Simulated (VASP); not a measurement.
# CoO (Fm-3m) in VASP: phonons with PBE+U

Aim: the phonons of CoO with PBE+U.

Program: VASP 6.6.1. These are calculated values, not measurements. Logs are shortened: lines on timing, memory, paths and dates and some standing lists are left out, and cuts for length are marked.

**1. The cell of the first run**

The structure is cubic, space group Fm-3m (No. 225). Conventional cell: a = 4.260 Å, b = 4.260 Å, c = 4.260 Å, α = 90.00°, β = 90.00°, γ = 90.00°. Within 2.8 Å of Co (site symmetry m-3m) lie 6 O at 2.13 Å. O (site symmetry m-3m) has 6 Co at 2.13 Å within 2.8 Å.

**2. Phonons, PBE+U, collinear spin, antiferromagnetic start**

Contents of INCAR:

```
SYSTEM = CoO
  PREC = Accurate
  ENCUT = 600
  EDIFF = 1E-8
  ISMEAR = -1
  SIGMA = 0.05
  LREAL = .False.
  LASPH = .True.
  NELM = 200
  ALGO = Normal
  ISIF = 2
  LWAVE = .False.
  LCHARG = .False.
  ISPIN = 2
  MAGMOM = 2.7 -2.7 0 0
  LORBIT = 11
  LMAXMIX = 4
  LDAU = .True.
  LDAUTYPE = 2
  LDAUL = 2 -1
  LDAUU = 3.3 0
  LDAUJ = 0 0
  LDAUPRINT = 1
  GGA = PE
  IBRION = 6
  NFREE = 2
  POTIM = 0.015
  NSW = 1
  GGA_COMPAT = .False.
```

Contents of KPOINTS:

```
regular mesh
0
Gamma
  1 1 1
  0 0 0
```

Contents of POSCAR:

```
CoO
1.0
    4.2600000000      2.1300000000      2.1300000000
    2.1300000000      4.2600000000      2.1300000000
    2.1300000000      2.1300000000      4.2600000000
Co O
2 2
Direct
    0.0000000000      0.0000000000      0.0000000000
    0.5000000000      0.5000000000      0.5000000000
    0.2500000000      0.2500000000      0.2500000000
    0.7500000000      0.7500000000      0.7500000000
```

Potentials or basis: VASP PAW PBE potentials, release 64 (Co, O).

On the command line:

```console
cat potpaw_PBE.64/Co/POTCAR potpaw_PBE.64/O/POTCAR > POTCAR
mpirun -np 1 vasp_std > vasp.out
```

OUTCAR:

```text
SYSTEM = CoO
   PREC = Accurate
   ENCUT = 600
   EDIFF = 1E-8
   ISMEAR = -1
   LREAL = .False.
   LASPH = .True.
   NELM = 200
   ISIF = 2
   ISPIN = 2
   LORBIT = 11
   GGA = PE
   IBRION = 6
   NFREE = 2
   POTIM = 0.015
   NSW = 1

 ion  position               nearest neighbor table
   1  0.000  0.000  0.000-   4 2.13   4 2.13   4 2.13   3 2.13   3 2.13   3 2.13   2 3.01   2 3.01
                             2 3.01   2 3.01   2 3.01   2 3.01
   2  0.500  0.500  0.500-   3 2.13   3 2.13   3 2.13   4 2.13   4 2.13   4 2.13   1 3.01   1 3.01
                             1 3.01   1 3.01   1 3.01   1 3.01
   3  0.250  0.250  0.250-   1 2.13   1 2.13   1 2.13   2 2.13   2 2.13   2 2.13
   4  0.750  0.750  0.750-   2 2.13   2 2.13   2 2.13   1 2.13   1 2.13   1 2.13

  LATTYP: Found a trigonal (rhomboedric) cell.
 ALAT       =     5.2174131521
 COS(alpha) =     0.8333333333

  Lattice vectors:

 A1 = (   4.2600000000,   2.1300000000,   2.1300000000)
 A2 = (   2.1300000000,   4.2600000000,   2.1300000000)
 A3 = (   2.1300000000,   2.1300000000,   4.2600000000)

Analysis of symmetry for initial positions (statically):
=====================================================================
 Subroutine PRICEL returns following result:

  LATTYP: Found a face centered cubic cell.
 ALAT       =     4.2600000000
[... 12 lines left out ...]
 Subroutine GETGRP returns: Found 12 space group operations
 (whereof 12 operations were pure point group operations)
 out of a pool of 12 trial point group operations.

The static configuration has the point symmetry D_3d.

Analysis of symmetry for dynamics (positions and initial velocities):
=====================================================================
 Subroutine PRICEL returns following result:

  LATTYP: Found a face centered cubic cell.
 ALAT       =     4.2600000000
[... 12 lines left out ...]
 Subroutine GETGRP returns: Found 12 space group operations
 (whereof 12 operations were pure point group operations)
 out of a pool of 12 trial point group operations.

The dynamic configuration has the point symmetry D_3d.

Analysis of structural, dynamic, and magnetic symmetry:
=====================================================================
 Subroutine PRICEL returns following result:

  LATTYP: Found a face centered cubic cell.
 ALAT       =     4.2600000000
[... 12 lines left out ...]
 Subroutine GETGRP returns: Found 12 space group operations
 (whereof 12 operations were pure point group operations)
 out of a pool of 12 trial point group operations.

The overall configuration has the point symmetry D_3d.

 Subroutine INISYM returns: Found 12 space group operations
 (whereof 12 operations are pure point group operations),
 and found     2 'primitive' translations

----------------------------------------------------------------------------------------

                                     Primitive cell

  volume of cell :      19.3272

  direct lattice vectors                    reciprocal lattice vectors
     0.000000000 -2.130000000  2.130000000     0.234741784 -0.234741784  0.234741784
    -2.130000000  0.000000000  2.130000000    -0.234741784  0.234741784  0.234741784
    -2.130000000 -2.130000000  0.000000000    -0.234741784 -0.234741784 -0.234741784

  length of vectors
     3.012274888  3.012274888  3.012274888     0.406584697  0.406584697  0.406584697

  position of ions in fractional coordinates (direct lattice)
     0.000000000  0.000000000  0.000000000
     0.500000000  0.500000000  0.500000000

  ion indices of the primitive-cell ions
   primitive index   ion index
                 1           1
                 2           3

----------------------------------------------------------------------------------------

[... 290 lines left out ...]
  o =  0.9660  v = -0.0710  0.9865  0.0647 -0.0710 -0.1121  0.0000  0.0000  0.0000  0.0000  0.0000      0.0000  0.0000  0.0000  0.0000  0.0000  0.0000  0.0000  0.0000  0.0000  0.0000
  o =  0.9675  v = -0.6707 -0.1342  0.1434 -0.6707 -0.2484  0.0000  0.0000  0.0000  0.0000  0.0000      0.0000  0.0000  0.0000  0.0000  0.0000  0.0000  0.0000  0.0000  0.0000  0.0000

atom =   2  type =  1  l = 2

 onsite density matrix

spin component  1

  0.5018 -0.0073  0.0375  0.4391  0.1104
 -0.0073  0.9536 -0.0323 -0.0073  0.0560
  0.0375 -0.0323  0.3113 -0.1143 -0.0470
  0.4391 -0.0073 -0.1143  0.5018  0.0227
  0.1104  0.0560 -0.0470  0.0227  0.3656

spin component  2

  0.9631  0.0055 -0.0065 -0.0006 -0.0034
  0.0055  0.9534  0.0041  0.0055 -0.0072
 -0.0065  0.0041  0.9364  0.0062 -0.0141
 -0.0006  0.0055  0.0062  0.9631  0.0040
 -0.0034 -0.0072 -0.0141  0.0040  0.9526

 occupancies and eigenvectors

  o =  0.0072  v = -0.6454 -0.0000  0.3538  0.6454  0.2042  0.0000  0.0000  0.0000  0.0000  0.0000      0.0000  0.0000  0.0000  0.0000  0.0000  0.0000  0.0000  0.0000  0.0000  0.0000
  o =  0.3397  v = -0.2888 -0.0000 -0.7905  0.2888 -0.4564  0.0000  0.0000  0.0000  0.0000  0.0000      0.0000  0.0000  0.0000  0.0000  0.0000  0.0000  0.0000  0.0000  0.0000  0.0000
  o =  0.3647  v = -0.1316 -0.1105 -0.4882 -0.1316  0.8455  0.0000  0.0000  0.0000  0.0000  0.0000      0.0000  0.0000  0.0000  0.0000  0.0000  0.0000  0.0000  0.0000  0.0000  0.0000
  o =  0.9254  v =  0.0000  0.0000  0.0000  0.0000  0.0000 -0.1849 -0.0000 -0.8359  0.1849 -0.4826      0.0000  0.0000  0.0000  0.0000  0.0000  0.0000  0.0000  0.0000  0.0000  0.0000
  o =  0.9452  v =  0.0000  0.0000  0.0000  0.0000  0.0000  0.2683 -0.8108  0.2228  0.2683 -0.3859      0.0000  0.0000  0.0000  0.0000  0.0000  0.0000  0.0000  0.0000  0.0000  0.0000
  o =  0.9592  v =  0.4506 -0.7698 -0.0172  0.4506  0.0298  0.0000  0.0000  0.0000  0.0000  0.0000      0.0000  0.0000  0.0000  0.0000  0.0000  0.0000  0.0000  0.0000  0.0000  0.0000
  o =  0.9621  v =  0.0000  0.0000  0.0000  0.0000  0.0000  0.4824 -0.0802 -0.3634  0.4824  0.6294      0.0000  0.0000  0.0000  0.0000  0.0000  0.0000  0.0000  0.0000  0.0000  0.0000
  o =  0.9633  v = -0.5288 -0.6286  0.1068 -0.5288 -0.1850  0.0000  0.0000  0.0000  0.0000  0.0000      0.0000  0.0000  0.0000  0.0000  0.0000  0.0000  0.0000  0.0000  0.0000  0.0000
  o =  0.9665  v =  0.0000  0.0000  0.0000  0.0000  0.0000  0.6825 -0.0000 -0.2265 -0.6825 -0.1308      0.0000  0.0000  0.0000  0.0000  0.0000  0.0000  0.0000  0.0000  0.0000  0.0000
  o =  0.9694  v =  0.0000  0.0000  0.0000  0.0000  0.0000 -0.4420 -0.5798 -0.2613 -0.4420  0.4527      0.0000  0.0000  0.0000  0.0000  0.0000  0.0000  0.0000  0.0000  0.0000  0.0000

 number of electron      29.9999998 magnetization      -0.0000034

 Free energy of the ion-electron system (eV)
  ---------------------------------------------------
  ext. energy  EPLUGINS =         0.00000000
  ---------------------------------------------------
  free energy    TOTEN  =       -18.44651434 eV

  energy without entropy =      -18.44651434  energy(sigma->0) =      -18.44651434

 E-fermi :   8.1456     XC(G=0): -12.0449

 val. band max:        6.9164004296   @ k =   0.0000   0.0000   0.0000
 cond. band min:       9.3944191116   @ k =   0.0000   0.0000   0.0000
 fundamental gap:      2.4780186820
 Fermi energy:         8.1455517215

 spin component 1

 k-point     1 :       0.0000    0.0000    0.0000
  band No.  band energies     occupation
      1     -11.3375      1.00000
      2     -10.0046      1.00000
      3       0.3548      1.00000
      4       2.2699      1.00000
      5       2.4294      1.00000
      6       3.2086      1.00000
[... 11 lines left out ...]
     18      10.2149      0.00000
     19      10.6370      0.00000
 Fermi energy:         8.1455517215

 spin component 2

 k-point     1 :       0.0000    0.0000    0.0000
  band No.  band energies     occupation
      1     -11.3360      1.00000
      2     -10.0024      1.00000
      3       0.3540      1.00000
      4       2.2446      1.00000
      5       2.3830      1.00000
      6       3.1756      1.00000
[... 42 lines left out ...]
  FREE ENERGIE OF THE ION-ELECTRON SYSTEM (eV)
  ---------------------------------------------------
  free  energy   TOTEN  =       -18.4465143437 eV

  energy  without entropy=      -18.4465143437  energy(sigma->0) =      -18.44651434

 INTERNAL STRAIN TENSORS FROM DISPLACED ATOMS
 ============================================

 INTERNAL STRAIN TENSOR FOR ION    1 for displacements in x,y,z  (eV/Angst):
          X           Y           Z          XY          YZ          ZX
  --------------------------------------------------------------------------------
  x     0.00000     0.00000     0.00000     0.00000     0.00000     0.00000
  y     0.00000     0.00000     0.00000     0.00000     0.00000     0.00000
  z     0.00000     0.00000     0.00000     0.00000     0.00000     0.00000

 INTERNAL STRAIN TENSOR FOR ION    4 for displacements in x,y,z  (eV/Angst):
          X           Y           Z          XY          YZ          ZX
  --------------------------------------------------------------------------------
  x     0.00000     0.00000     0.00000     0.00000     0.00000     0.00000
  y     0.00000     0.00000     0.00000     0.00000     0.00000     0.00000
  z     0.00000     0.00000     0.00000     0.00000     0.00000     0.00000

 Eigenvectors and eigenvalues of the dynamical matrix
 ----------------------------------------------------

   1 f  =   13.194765 THz    82.905152 2PiTHz  440.129974 cm-1    54.569137 meV
             X         Y         Z           dx          dy          dz
      0.000000  0.000000  0.000000     0.232580   -0.180262   -0.052318
      4.260000  4.260000  4.260000     0.232580   -0.180262   -0.052318
      2.130000  2.130000  2.130000    -0.498695    0.386515    0.112180
      6.390000  6.390000  6.390000    -0.498695    0.386515    0.112180
[... 71 lines left out ...]
  12 f/i=   33.710515 THz   211.809413 2PiTHz 1124.461744 cm-1   139.415425 meV
             X         Y         Z           dx          dy          dz
      0.000000  0.000000  0.000000    -0.000000   -0.000000   -0.000000
      4.260000  4.260000  4.260000     0.000000    0.000000   -0.000000
      2.130000  2.130000  2.130000     0.235818    0.338482   -0.574300
      6.390000  6.390000  6.390000    -0.235818   -0.338482    0.574300

 ELASTIC MODULI CONTR FROM IONIC RELAXATION (kBar)
 Direction    XX          YY          ZZ          XY          YZ          ZX
 --------------------------------------------------------------------------------
 XX           0.0000      0.0000      0.0000      0.0000      0.0000      0.0000
 YY           0.0000      0.0000      0.0000      0.0000      0.0000      0.0000
 ZZ           0.0000      0.0000      0.0000      0.0000      0.0000      0.0000
 XY           0.0000      0.0000      0.0000      0.0000      0.0000      0.0000
 YZ           0.0000      0.0000      0.0000      0.0000      0.0000      0.0000
 ZX           0.0000      0.0000      0.0000      0.0000      0.0000      0.0000
 --------------------------------------------------------------------------------

 total charge

# of ion       s       p       d       tot
------------------------------------------
    1        0.326   0.158   7.378   7.862
    2        0.326   0.158   7.378   7.862
    3        1.419   3.653   0.000   5.072
    4        1.419   3.653   0.000   5.072
--------------------------------------------------
tot          3.491   7.621  14.756  25.868

 magnetization (x)

# of ion       s       p       d       tot
------------------------------------------
    1        0.018   0.005   2.133   2.156
    2       -0.018  -0.005  -2.133  -2.156
    3        0.000   0.000   0.000   0.000
    4        0.000   0.000   0.000   0.000
--------------------------------------------------
tot          0.000   0.000   0.000   0.000
```

Wall time 6.1 min (1 thread of Intel Xeon 8481C, shared host); peak memory 0.33 GiB.

Results:

```yaml
Net_moment: 0.00 μB per cell
Site_moments: Co +2.16, -2.16; O +0.00 μB
Valence_electrons_inside_the_program's_atomic_spheres: Co 7.86; O 5.07
Highest_phonon_frequency_at_Γ_LO-TO_splitting_left_out: 440 cm⁻¹
Most_unstable_mode: 1124i cm⁻¹
```

Phonon frequencies in cm⁻¹ (negative: imaginary):
```csv
q point,frequencies
"(0.000, 0.000, 0.000)",-1124 -1124 -120 -120 -19 -19 -9 209 294 398 440 440
```

Eigenvalues of the final occupation matrices:
```csv
site,spin,trace,eigenvalues
site 1 d,1,4.77,0.93 0.94 0.96 0.97 0.97
site 1 d,2,2.64,0.01 0.31 0.40 0.96 0.96
site 2 d,1,2.63,0.01 0.34 0.36 0.96 0.96
site 2 d,2,4.77,0.93 0.95 0.96 0.97 0.97
```

Caveat: the k points lie up to 2.45 Å⁻¹ apart, too coarse for converged energies, forces and pressures; the cell stands under pressure or tension, which shifts response properties; some modes are imaginary.
